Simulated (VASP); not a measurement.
Here is a VASP 6.6.1 calculation.

File INCAR:

```
SYSTEM = BP
ALGO = Normal
EDIFF = 1E-8
ENCUT = 600
IBRION = 6
ISIF = 3
ISMEAR = 0
LASPH = .True.
LCHARG = .False.
LMIXTAU = .True.
LREAL = .False.
LWAVE = .False.
METAGGA = R2SCAN
NELM = 80
NFREE = 2
NSW = 1
POTIM = 0.015
PREC = Accurate
SIGMA = 0.01
```

File KPOINTS:

```
k-points
0
Gamma
  8 8 8
  0 0 0
```

Contents of POSCAR:

```
BP
1.0
    0.0000000000      2.2110775689      2.2110775689
    2.2110775689      0.0000000000      2.2110775689
    2.2110775689      2.2110775689      0.0000000000
B P
1 1
Direct
    0.0000000000      0.0000000000      0.0000000000
    0.7500000000      0.7500000000      0.7500000000
```

Potentials or basis: VASP PAW PBE potentials, release 64 (B, P).

Launch:

```sh
$ cat potpaw_PBE.64/B/POTCAR potpaw_PBE.64/P/POTCAR > POTCAR
$ mpirun -np 1 vasp_std > vasp.out
```

Problem. What does it give for the elastic constants C11, C12, C44?

Solution. 427, 119, 227 GPa.

Problem. Predict the Voigt bulk modulus.

Solution. 222 GPa.

Problem. What does it give for the highest phonon frequency at Γ, LO-TO splitting left out?

Solution. 882 cm⁻¹.

Clamped-ion elastic tensor (GPa):
```
427 119 119   0   0   0
119 427 119   0   0   0
119 119 427   0   0   0
  0   0   0 262   0   0
  0   0   0   0 262   0
  0   0   0   0   0 262
```

On the elastic constants: the cell is under a pressure of 14.4 GPa, the mean of the first three numbers on OUTCAR's first "in kB" line. VASP's IBRION = 6 tables leave the pressure out of the nine constants of the upper-left block (C11, C12, …, C33). This is a convention, and it matters only for a stressed cell: the moduli and the test of stability need the slopes of stress against strain, which include it. So 14.4 GPa was added to those nine, and the others, such as C44, are unchanged. That makes C11 427 GPa in place of 413, and the Voigt bulk modulus 222 GPa in place of 208.

Caveat: the cell is under stress, which shifts elastic constants; the PAW data sets were made with another functional, which shifts forces and pressure a little.

Timing: the r2SCAN elastic-constant run behind this (2 atoms in its input) took 15 min (wall time) on one MPI rank of Intel Xeon 6975P-C (Granite Rapids). The host was shared with other jobs.
